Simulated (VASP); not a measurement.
SnS2: single point with PBE

The system is SnS2.

```xyz
3
Lattice="3.6692 0.0000 0.0000 -1.8346 3.1777 0.0000 0.0000 0.0000 5.8088" Properties=species:S:1:pos:R:3 pbc="T T T"
Sn    0.0000    0.0000    0.0000
S     0.0000    2.1184    1.4784
S     1.8346    1.0592    4.3304
```

| Quantity | Value |
| --- | --- |
| Program | VASP 6.6.1 |
| Task | single point |
| Functional | PBE |
| Potentials or basis | VASP PAW PBE potentials, release 64 (Sn_d, S) |
| Cutoff | 500 eV |
| k mesh | 6 × 6 × 4 |
| Occupations | gaussian, width 0.01 eV |
| Spin | no spin polarisation |
| Dipole correction | no |
| Further INCAR settings | ALGO = Normal; EDIFF = 1e-06; NBANDS = 20 |

The pressure is 2.4 GPa. The largest force is 0.025 eV/Å. The band gap on the k mesh is 1.34 eV (least direct gap 1.74 eV).

Forces in eV/Å, atoms in the order of the input:
```
Sn   0.000  0.000  0.000
S    0.000  0.000 -0.025
S    0.000  0.000  0.025
```

Levels at points of the mesh, in eV from the valence-band top:
```tsv
k point	band 11	band 12	band 13	band 14	band 15	band 16
(0.00, 0.00, 0.00)	-0.48	-0.48	0.00	1.74	3.53	5.32
(0.50, 0.00, 0.00)	-2.61	-1.17	-0.36	1.64	4.36	5.81
(0.00, 0.00, 0.50)	-0.83	-0.32	-0.32	2.97	3.60	5.02
(0.50, 0.00, 0.50)	-1.83	-0.83	-0.77	1.39	4.59	5.44
```

Run time: 23 s on 1 thread of AMD EPYC 7R13 Processor (Zen 3) (shared host), peak memory 0.16 GiB.

Caveat: spin-orbit coupling is left out, which moves the levels of the heavy elements; this functional lacks dispersion, which binds layers or chains, so the pressure and a relaxed spacing across them are unreliable. A k mesh can miss the band edges.
